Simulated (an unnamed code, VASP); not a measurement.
## Bi in VASP and in the unnamed code

```
Bi
1.0
     3.25982    0.00000    0.00000
     0.00000    3.24298    0.00000
    -0.08099    0.00000    6.48656
Bi
2
Direct
  0.54425 0.00000 0.74958
  0.45575 0.00000 0.25042
```

Alike in both runs: task single point; functional PBE0; k mesh 4 × 4 × 2; occupations fermi-dirac, width 0.05 eV; no spin polarisation.

|  | VASP | unnamed code |
| --- | --- | --- |
| version | VASP 6.6.1 | unnamed code |
| potentials or method | VASP PAW PBE potentials, release 64 (Bi_d) | unnamed-code PAW |
| plane-wave cutoff (eV) | 520 | 420 |
| valence electrons in the cell | 30 | 30 |

The unnamed code gave:

- gap on the k mesh at the Fermi level (eV): none
- pressure (GPa): 0.1
- traceless stress, the component that is largest in VASP (GPa): 2.75
- rms of the force components (eV/Å): 0.182

Estimate VASP's values.

gap on the k mesh at the Fermi level (eV): none; pressure (GPa): -0.1; traceless stress, the component that is largest in VASP (GPa): 2.73; rms of the force components (eV/Å): 0.181.

Atom by atom the forces differ by 0.002 eV/Å (rms over components). A gap of «none» marks a metal or a gap that the smearing closes.

The k mesh is coarse, so the values compare programs but aren't converged. Neither program's run includes spin-orbit coupling.

Run times:

- unnamed code: 109 s of wall time on 2 threads of an Intel Xeon at 2.5 GHz (Skylake/Cascade Lake), started by `dft run input.yaml --threads 2 --pin off --max-ram 5632MiB --backend cpu --events-out ev --progress --plain --runs-dir out`.

Each time is that of a single run on a shared host, so it is rough. A time includes anything else that the run computed. The unnamed code was a development build.
